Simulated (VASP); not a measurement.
Write the native input for VASP 6.6.1 that does the following.

```
Task                   : single point
Functional             : r2SCAN
Potentials or basis    : VASP PAW PBE potentials, release 64 (Sn_d)
Cutoff                 : 520 eV
k mesh                 : 11 × 11 × 11
Occupations            : methfessel-paxton, width 0.1 eV
Spin                   : no spin polarisation
Dipole correction      : no
Further INCAR settings : ALGO = Normal; EDIFF = 1e-07; NBANDS = 13
```

Crystal: Sn.

```
Sn
1.0
    -1.72654    1.77555    2.33834
     1.72654   -1.77555    2.33834
     1.72654    1.77555   -2.33834
Sn
1
Direct
  0.00000 0.00000 0.00000
```

These files were run (other wordings do the same):

POSCAR

```
Sn
1.0
   -1.7265390000      1.7755470000      2.3383420000
    1.7265390000     -1.7755470000      2.3383420000
    1.7265390000      1.7755470000     -2.3383420000
Sn
1
Direct
    0.0000000000      0.0000000000      0.0000000000
```

INCAR.step1

```
PREC = Accurate
ENCUT = 520
ISMEAR = 1
SIGMA = 0.1
LREAL = F
LASPH = T
NELM = 100
NBANDS = 13
GGA = PE
ALGO = Normal
EDIFF = 1E-4
LWAVE = T
LCHARG = F
```

INCAR.step2

```
PREC = Accurate
ENCUT = 520
EDIFF = 1E-7
ISMEAR = 1
SIGMA = 0.1
LREAL = F
LASPH = T
NELM = 100
ALGO = Normal
ISIF = 2
LWAVE = F
LCHARG = F
METAGGA = R2SCAN
LMIXTAU = T
NBANDS = 13
ISTART = 1
```

KPOINTS

```
Automatic mesh
0
Gamma
  11 11 11
```

Potentials or basis: VASP PAW PBE potentials, release 64 (Sn_d).

Launch:

```bash
$ cat potpaw_PBE.64/Sn_d/POTCAR > POTCAR
$ cp INCAR.step1 INCAR
$ mpirun -np 1 vasp_std > vasp.out
$ cp INCAR.step2 INCAR
$ mpirun -np 1 vasp_std > vasp.out
```

Results of the run:

```json
{
  "Pressure": "-2.2 GPa",
  "Band gap on the k mesh": "zero (bands 7 and 8 overlap by 9.32 eV)"
}
```

Caveat: the PAW data sets were made with another functional, which shifts forces and pressure a little; spin-orbit coupling is left out, which moves the levels of the heavy elements.

Run time: 4.4 min on 1 thread of Intel(R) Xeon(R) Platinum 8275CL CPU @ 3.00GHz (Skylake/Cascade Lake) (shared host), peak memory 0.22 GiB.
